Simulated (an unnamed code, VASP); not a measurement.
# One calculation of Si3F4, two programs

```
CELL_PARAMETERS angstrom
0.00000 3.83057 3.83057
3.83057 0.00000 3.83057
3.83057 3.83057 0.00000
ATOMIC_POSITIONS crystal
Si 0.25000 0.25000 0.25000
Si 0.00000 0.00000 0.00000
Si 0.50000 0.50000 0.50000
F 0.88079 0.35763 0.88079
F 0.88079 0.88079 0.88079
F 0.35763 0.88079 0.88079
F 0.88079 0.88079 0.35763
```

Alike in both runs: task relaxation of cell and atoms; functional PBE; k mesh 8 × 8 × 8; occupations gaussian, width 0.1 eV; no spin polarisation.

|  | VASP | unnamed code |
| --- | --- | --- |
| version | VASP 6.6.1 | unnamed code |
| potentials or method | VASP PAW PBE potentials, release 64 (Si, F) | scalar-relativistic, plane waves, PAW |
| plane-wave cutoff (eV) | 600 | 420 |
| valence electrons in the cell | 40 | 40 |

|  | VASP | unnamed code | unnamed code less VASP |
| --- | --- | --- | --- |
| gap on the k mesh at the Fermi level, each at its own relaxed structure (eV) | none | none | - |
| relaxed volume (Å³/atom) | 15.77 | 15.99 | +0.223 |
| relaxed length of the cell vector where the two differ most in proportion (Å) | 5.384 | 5.410 | +0.0253 |

A gap of «none» marks a metal or a gap that the smearing closes.

Time and hardware:

- unnamed code: 11 s of wall time on 1 thread of an Intel Xeon Platinum 8488C (Sapphire Rapids), started by `dft run input.yaml --threads 1 --pin off --max-ram 2560MiB --backend cpu --events-out ev --progress --plain --runs-dir out`.

Each run was timed once on a shared host, so it is rough. The unnamed code's time covers its whole relaxation, of 3 steps. The unnamed code was a development build.
